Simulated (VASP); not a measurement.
Here is a VASP 6.6.1 calculation.

Contents of INCAR:

```
SYSTEM = C
  PREC = Accurate
  ENCUT = 520
  EDIFF = 1E-6
  ISMEAR = 0
  SIGMA = 0.1
  LREAL = .FALSE.
  LASPH = .TRUE.
  NELM = 120
  ALGO = Normal
  ISIF = 2
  LWAVE = .FALSE.
  LCHARG = .FALSE.
  LDIPOL = .TRUE.
  IDIPOL = 3
  DIPOL = 0.5 0.5 0.357
  GGA = PE
  IVDW = 12
  NBANDS = 16
  GGA_COMPAT = .FALSE.
  NELMDL = -8
```

The input KPOINTS:

```
regular mesh
0
G
  15 15 1
  0 0 0
```

Contents of POSCAR:

```
C
1.0
    2.4657005716      0.0000000000      0.0000000000
   -1.2328502858      2.1353593332      0.0000000000
    0.0000000000      0.0000000000     17.5000000000
C
4
Direct
    0.3333333333      0.6666666667      0.2571428571
    0.6666666667      0.3333333333      0.2571428571
    0.6666666667      0.3333333333      0.4577142857
    1.0000000000      0.0000000000      0.4577142857
```

Potentials or basis: VASP PAW PBE potentials, release 64 (C).

Run with:

```console
$ cat potpaw_PBE.64/C/POTCAR > POTCAR
$ mpirun -np 1 vasp_std > vasp.out
```

Predict the dispersion energy per atom.

-0.116 eV.

What does it give for the largest force?

0.021 eV/Å.

Forces on the atoms (eV/Å):
```
C    0.000  0.000  0.007
C    0.000  0.000  0.021
C    0.000  0.000 -0.021
C    0.000  0.000 -0.007
```

Cost: the PBE+D3(BJ) single point behind this (4 atoms in its input) took 50 s on one MPI rank of Intel Xeon 8481C. The host was shared, so the time is rough.
